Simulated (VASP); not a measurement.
Wanted: the native input for a VASP 6.6.1 run.

| Quantity | Value |
| --- | --- |
| Task | single point |
| Functional | PBE |
| Potentials or basis | VASP PAW PBE potentials, release 64 (Si, As, Pb_d) |
| Cutoff | 520 eV |
| k mesh | 5 × 5 × 2 |
| Occupations | fermi-dirac, width 0.1 eV |
| Spin | no spin polarisation |
| Dipole correction | no |
| Further INCAR settings | ALGO = Normal; EDIFF = 1e-07; NBANDS = 32 |

The structure of SiAsPb lies in POSCAR:

```
SiAsPb
1.0
    3.6076287111      0.0000000000      0.0000000000
    0.0000000000      3.6076287111      0.0000000000
    0.0000000000      0.0000000000     10.7824798745
Si As Pb
2 2 2
Direct
    0.0000000000      0.0000000000      0.0000000000
    0.5000000000      0.5000000000      0.0000000000
    0.5000000000      0.0000000000      0.5418090507
    0.0000000000      0.5000000000      0.4581909493
    0.5000000000      0.0000000000      0.2378813915
    0.0000000000      0.5000000000      0.7621186085
```

One way to write it, as run:

INCAR

```
PREC     = Accurate       # precision mode
ENCUT    = 520            # plane-wave cutoff, eV
EDIFF    = 1E-7           # SCF threshold, eV
ISMEAR   = -1             # smearing method
SIGMA    = 0.1            # smearing width, eV
LREAL    = False          # projectors in reciprocal space
LASPH    = True           # aspherical terms in the spheres
NELM     = 80             # most SCF steps
ALGO     = Normal         # electronic algorithm
ISIF     = 2              # what is computed and relaxed
LWAVE    = False          # write WAVECAR
LCHARG   = False          # write CHGCAR
GGA      = PE             # functional
NBANDS   = 32             # bands
```

KPOINTS

```
Automatic mesh
0
Gamma
  5 5 2
```

Potentials or basis: VASP PAW PBE potentials, release 64 (Si, As, Pb_d).

Command:

```console
$ cat potpaw_PBE.64/Si/POTCAR potpaw_PBE.64/As/POTCAR potpaw_PBE.64/Pb_d/POTCAR > POTCAR
$ mpirun -np 1 vasp_std > vasp.out
```

It gave:

```
Pressure               : 0.0 GPa
Largest force          : 0.011 eV/Å
Band gap on the k mesh : zero (bands 23 and 24 overlap by 2.48 eV)
```

Caveat: spin-orbit coupling is left out, which moves the levels of the heavy elements.

Run time: 34 s on 1 thread of AMD EPYC 9R45 96-Core Processor (Zen 5), on a shared host, peak memory 0.22 GiB.
